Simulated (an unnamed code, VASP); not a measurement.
# NaHF2 in VASP and in the unnamed code

Contents of INCAR:

```
SYSTEM = NaHF2
PREC     = Accurate       ! precision mode
ENCUT    = 520            ! plane-wave cutoff, eV
EDIFF    = 1E-7           ! SCF threshold, eV
ISMEAR   = 0              ! smearing method
SIGMA    = 0.02           ! smearing width, eV
LREAL    = .FALSE.        ! projectors in reciprocal space
LASPH    = .TRUE.         ! aspherical terms in the spheres
NELM     = 60             ! most SCF steps
ALGO     = Normal         ! electronic algorithm
ISIF     = 2              ! what is computed and relaxed
LWAVE    = .FALSE.        ! write WAVECAR
LCHARG   = .TRUE.         ! write CHGCAR
GGA      = PS             ! functional
LELF     = .TRUE.         ! ELF
LVHAR    = .TRUE.       
ISYM     = 0            
NBANDS   = 19             ! bands
```

KPOINTS

```
regular mesh
0
G
  9 9 9
  0 0 0
```

File POSCAR:

```
NaHF2
1.0
    1.7370000000      1.0028574176      4.5833333333
   -1.7370000000      1.0028574176      4.5833333333
    0.0000000000     -2.0057148352      4.5833333333
Na H F
1 1 2
Direct
    0.0000000000      0.0000000000      0.0000000000
    0.5044664103      0.5382718219      0.4531839496
    0.4176000000      0.4176000000      0.4176000000
    0.5824000000      0.5824000000      0.5824000000
```

Input for the unnamed code:

```yaml
crystal:
  lattice:
    - [1.737, 1.0028574176, 4.5833333333]
    - [-1.737, 1.0028574176, 4.5833333333]
    - [0.0, -2.0057148352, 4.5833333333]
  atoms:
    - { symbol: Na, position: [0.0, 0.0, 0.0] }
    - { symbol: H, position: [0.5044664103, 0.5382718219, 0.4531839496] }
    - { symbol: F, position: [0.4176, 0.4176, 0.4176] }
    - { symbol: F, position: [0.5824, 0.5824, 0.5824] }
  symmetry: { detect: false }
kpoints:
  mp_grid: { grid: [9, 9, 9] }
hamiltonian:
  xc: pbesol
scf:
  occupations: { method: gaussian, width: 0.02 }
output:
  forces: true
  eigenvalues: true
  stress: true
```

Alike in both runs: task single point; functional PBEsol; k mesh 9 × 9 × 9; occupations gaussian, width 0.02 eV; no spin polarisation.

|  | VASP | unnamed code |
| --- | --- | --- |
| version | VASP 6.6.1 | unnamed code |
| potentials or method | VASP PAW PBE potentials, release 64 (Na_pv, H, F) | scalar-relativistic, plane waves, PAW |
| plane-wave cutoff (eV) | 520 | 420 |
| valence electrons in the cell | 22 | 24 |

VASP gave:

| Property | Result |
| --- | --- |
| gap on the k mesh at the Fermi level (eV) | 6.82 |
| pressure (GPa) | 0.1 |
| traceless stress, the component that is largest in VASP (GPa) | 1.20 |
| rms of the force components (eV/Å) | 0.275 |

**Question.** What did the unnamed code give for the same quantities?

**Answer.** gap on the k mesh at the Fermi level (eV): 6.84; pressure (GPa): 0.1; traceless stress, the component that is largest in VASP (GPa): 0.79; rms of the force components (eV/Å): 0.272.

VASP's potentials were made for PBE, not for PBEsol. Atom by atom the forces differ by 0.027 eV/Å (rms over components). VASP's potentials hold 22 valence electrons a cell and the unnamed code's 24, so a difference there can come from the potentials and not from the codes.

How long it took:

- unnamed code: 16 s of wall time on 1 thread of an Arm Neoverse V2, started by `dft run input.yaml --threads 1 --pin off --max-ram 2560MiB --backend cpu --events-out ev --progress --plain --runs-dir out`.

Each time is that of a single run on a shared host, so it is rough. A time includes anything else that the run computed. The unnamed code was a development build. These times show the scale of the cost.
